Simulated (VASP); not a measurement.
# Zr3SiC (an interface model) in VASP: notebook, part 2 of 2

VASP 6.6.1. The steps go on from the part before.

## Step 3: Single point, PBE+D3(BJ)

The input, INCAR:

```
PREC = Accurate
ENCUT = 520
EDIFF = 1E-6
ISMEAR = 1
SIGMA = 0.1
LREAL = F
LASPH = T
NELM = 120
ALGO = Normal
ISIF = 2
LWAVE = F
LCHARG = T
LDIPOL = T
IDIPOL = 3
DIPOL = 0.5 0.5 0.529
GGA = PE
IVDW = 12
LELF = T
LVHAR = T
LVACPOTAV = T
NBANDS = 30
GGA_COMPAT = F
NELMDL = -8
```

The input, KPOINTS:

```
Automatic mesh
0
Gamma
  12 12 1
```

The input, POSCAR:

```
Zr3SiC
1.0
    3.0912746496      0.0000000000      0.0000000000
   -1.5456373248      2.6771223766      0.0000000000
    0.0000000000      0.0000000000     22.0049972221
Zr Si C
3 1 1
Direct
    0.3333333333      0.6666666667      0.3181095607
    0.6666666667      0.3333333333      0.4327474347
    0.3333333333      0.6666666667      0.5600810899
    1.0000000000      0.0000000000      0.6637216562
    0.3333333333      0.6666666667      0.6705332300
```

Potentials or basis: VASP PAW PBE potentials, release 64 (Zr_sv, Si, C).

On the command line:

```console
cat potpaw_PBE.64/Zr_sv/POTCAR potpaw_PBE.64/Si/POTCAR potpaw_PBE.64/C/POTCAR > POTCAR
mpirun -np 1 vasp_std > vasp.out
```

OUTCAR:

```text
PREC = Accurate
   ENCUT = 520
   EDIFF = 1E-6
   ISMEAR = 1
   LREAL = F
   LASPH = T
   NELM = 120
   ISIF = 2
   GGA = PE
   IVDW = 12
   NELMDL = -8
 IVDW          = 12

 ion  position               nearest neighbor table
   1  0.333  0.667  0.318-   2 3.09   2 3.09   2 3.09
   2  0.667  0.333  0.433-   1 3.09   1 3.09   1 3.09   3 3.32   3 3.32   3 3.32
   3  0.333  0.667  0.560-   5 2.43   4 2.90   4 2.90   4 2.90   2 3.32   2 3.32   2 3.32
   4  0.000  0.000  0.664-   5 1.79   5 1.79   5 1.79   3 2.90   3 2.90   3 2.90
   5  0.333  0.667  0.671-   4 1.79   4 1.79   4 1.79   3 2.43

  LATTYP: Found a hexagonal cell.
[... 831 lines left out ...]
  -------------------------------------------------------------------------------------
  Total       2.89517     2.89517    -0.03001     0.00000     0.00000     0.00000
  in kB      25.47163    25.47163    -0.26407     0.00000     0.00000     0.00000
  external pressure =       16.89 kB  Pullay stress =        0.00 kB

 VOLUME and BASIS-vectors are now :
 -----------------------------------------------------------------------------
  energy-cutoff  :      520.00
  volume of cell :      182.11
      direct lattice vectors                 reciprocal lattice vectors
     3.091274650  0.000000000  0.000000000     0.323491153  0.186767704  0.000000000
    -1.545637325  2.677122377  0.000000000     0.000000000  0.373535408  0.000000000
     0.000000000  0.000000000 22.004997222     0.000000000  0.000000000  0.045444223

 POSITION                                       TOTAL-FORCE (eV/Angst)
 -----------------------------------------------------------------------------------
     -0.00000      1.78475      7.00000         0.000000     -0.000000     -0.001161
      1.54564      0.89237      9.52261        -0.000000      0.000000     -0.001863
     -0.00000      1.78475     12.32458        -0.000000      0.000000     -0.004337
      0.00000      0.00000     14.60519         0.000000      0.000000      0.002533
     -0.00000      1.78475     14.75508         0.000000      0.000000      0.004828
 -----------------------------------------------------------------------------------
    total drift:                                0.000000     -0.000000     -0.000415

  FREE ENERGIE OF THE ION-ELECTRON SYSTEM (eV)
  ---------------------------------------------------
  free  energy   TOTEN  =       -40.8062636970 eV

  energy  without entropy=      -40.8105889547  energy(sigma->0) =      -40.80770545

 vacuum level on the upper side and lower side of the slab         6.752         6.426
```

OSZICAR:

```text
N       E                     dE             d eps       ncg     rms          rms(c)
DAV:   1     0.434401072283E+03    0.43440E+03   -0.22196E+04  1212   0.131E+03
DAV:   2    -0.337769938076E+01   -0.43778E+03   -0.42685E+03  1424   0.386E+02
DAV:   3    -0.401508742303E+02   -0.36773E+02   -0.36059E+02  1884   0.850E+01
DAV:   4    -0.436761925710E+02   -0.35253E+01   -0.35124E+01  1818   0.253E+01
[... 24 lines left out ...]
DAV:  29    -0.390316172502E+02   -0.62326E-05   -0.26863E-06  1078   0.576E-03    0.140E-03
DAV:  30    -0.390316191968E+02   -0.19466E-05   -0.42328E-07   868   0.225E-03    0.132E-03
DAV:  31    -0.390316219505E+02   -0.27537E-05   -0.43462E-07   890   0.203E-03    0.930E-04
DAV:  32    -0.390316230485E+02   -0.10980E-05   -0.18743E-07   862   0.157E-03    0.913E-04
DAV:  33    -0.390316239957E+02   -0.94722E-06   -0.33068E-07   904   0.177E-03
   1 F= -.40806264E+02 E0= -.40807705E+02  d E =0.432526E-02
```

stdout:

```text
POSCAR found type information on POSCAR ZrSiC
 POSCAR found :  3 types and       5 ions
 scaLAPACK will be used
 LDA part: xc-table for (Slater+PW92), standard interpolation
 POSCAR, INCAR and KPOINTS ok, starting setup
 FFT: planning ... GRIDC
 FFT: planning ... GRID_SOFT
 FFT: planning ... GRID
 WAVECAR not read
 entering main loop
 -----------------------------------------------------------------------------
|                                                                             |
|           W    W    AA    RRRRR   N    N  II  N    N   GGGG   !!!           |
|           W    W   A  A   R    R  NN   N  II  NN   N  G    G  !!!           |
|           W    W  A    A  R    R  N N  N  II  N N  N  G       !!!           |
|           W WW W  AAAAAA  RRRRR   N  N N  II  N  N N  G  GGG   !            |
|           WW  WW  A    A  R   R   N   NN  II  N   NN  G    G                |
|           W    W  A    A  R    R  N    N  II  N    N   GGGG   !!!           |
|                                                                             |
|     Did not find any points to average over, which means that no vacuum     |
|     field-free region was found. Please increase the size of  your cell     |
|     in the dimension of the dipole correction to obtain accurate            |
|     workfunction values.                                                    |
|                                                                             |
 -----------------------------------------------------------------------------
```

Run time: 6.5 min. Hardware: 1 thread of Intel Xeon 8259CL, shared host; peak memory 0.36 GiB.

Results:

```yaml
Free_energy: -40.8063 eV
Largest_force: 0.005 eV/Å
Band_gap_on_the_k_mesh: zero (bands 22 and 23 overlap by 1.12 eV)
Dispersion_energy_per_atom: -0.355 eV
```

Forces in eV/Å, atoms in the order of the input:
```
Zr   0.000  0.000 -0.001
Zr   0.000  0.000 -0.002
Zr   0.000  0.000 -0.004
Si   0.000  0.000  0.003
C    0.000  0.000  0.005
```

## Step 4: Relaxation of the atoms, PBE+D3(BJ)

The input, INCAR:

```
SYSTEM = Zr3SiC
PREC = Accurate
ENCUT = 520
EDIFF = 1E-7
ISMEAR = 1
SIGMA = 0.1
LREAL = .FALSE.
LASPH = .TRUE.
NELM = 120
ALGO = Normal
ISIF = 2
LWAVE = .FALSE.
LCHARG = .FALSE.
LDIPOL = .TRUE.
IDIPOL = 3
DIPOL = 0.5 0.5 0.533
GGA = PE
IVDW = 12
IBRION = 2
NSW = 80
EDIFFG = -0.08
GGA_COMPAT = .FALSE.
NELMIN = 4
NELMDL = -8
```

The input, KPOINTS:

```
regular mesh
0
G
  8 8 1
  0 0 0
```

The input, POSCAR:

```
Zr3SiC
1.0
    3.0912746483      0.0000000000      0.0000000000
   -1.5456373242      2.6771223778      0.0000000000
    0.0000000000      0.0000000000     22.0049972221
Zr Si C
3 1 1
Selective dynamics
Direct
    0.3333330000      0.6666670000      0.3181095607  F F F
    0.6666670000      0.3333330000      0.4341058767  T T T
    0.3333330000      0.6666670000      0.5501021927  T T T
    1.0000000000      0.0000000000      0.6818904393  T T T
    0.3333330000      0.6666670000      0.6818904393  T T T
```

On the command line:

```console
cat potpaw_PBE.64/Zr_sv/POTCAR potpaw_PBE.64/Si/POTCAR potpaw_PBE.64/C/POTCAR > POTCAR
mpirun -np 1 vasp_std > vasp.out
```

Wall time 34 min (1 thread of Intel Xeon 8259CL, shared host); peak memory 0.34 GiB.

Results (log left out):

- Free energy: -40.7875 eV
- Energy gained by relaxing: 110.1 meV/atom
- Ionic steps: 18
- Band gap on the k mesh: zero (bands 22 and 23 overlap by 0.88 eV)
- Dispersion energy per atom: -0.356 eV

Step by step:
```
step  energy change (eV)  largest force on free atoms (eV/Å)  pressure (GPa)
   1              0.0000                              1.4479            0.81
   2             -0.1739                              1.2284            0.60
   3             -0.3845                              1.0029            0.52
   4             -0.4729                              0.6801            0.92
   5             -0.4845                              0.5490            1.21
   6             -0.5261                              0.2380            1.09
   7             -0.5278                              0.2357            1.07
   8             -0.5333                              0.1414            1.03
   9             -0.5343                              0.1014            1.00
  10             -0.5360                              0.0854            1.08
  11             -0.5379                              0.1678            1.26
  12             -0.5391                              0.1585            1.29
  13             -0.5422                              0.1308            1.38
  14             -0.5461                              0.0991            1.56
  15             -0.5446                              0.2747            1.93
  16             -0.5470                              0.1666            1.70
  17             -0.5486                              0.1308            1.74
  18             -0.5504                              0.0456            1.85
```

Final structure:
```
CELL_PARAMETERS angstrom
3.09127 0.00000 0.00000
-1.54564 2.67712 0.00000
0.00000 0.00000 22.00500
ATOMIC_POSITIONS crystal
Zr 0.33333 0.66667 0.31811
Zr 0.66667 0.33333 0.43275
Zr 0.33333 0.66667 0.55905
Si 0.00000 0.00000 0.66304
C 0.33333 0.66667 0.66985
```

Levels at points of the mesh, in eV from the Fermi level:
| k point | band 20 | band 21 | band 22 | band 23 | band 24 | band 25 |
| --- | --- | --- | --- | --- | --- | --- |
| (0.00, 0.00, 0.00) | -0.40 | 0.13 | 0.79 | 1.08 | 1.08 | 1.24 |
| (0.50, 0.00, 0.00) | -1.86 | -1.28 | -0.30 | 0.69 | 1.36 | 1.59 |

## Step 5: Overview

| task | cell | k mesh | atoms held fixed (from 0) | gap on the mesh (eV) |
| --- | --- | --- | --- | --- |
| single point | as given, atomic positions A | 8 × 8 × 1 | - | none |
| single point | as given, atomic positions B | 12 × 12 × 1 | - | none |
| relaxation of the atoms | atoms relaxed, atomic positions C | 8 × 8 × 1 | [0] | none |

Alike in all rows: level PBE+D3(BJ); potentials or basis VASP PAW PBE potentials, release 64 (Zr_sv, Si, C); no spin polarisation; cutoff (eV) 520; smearing methfessel-paxton 0.1 eV.

Absolute energies hang on the potentials; compare differences alone.
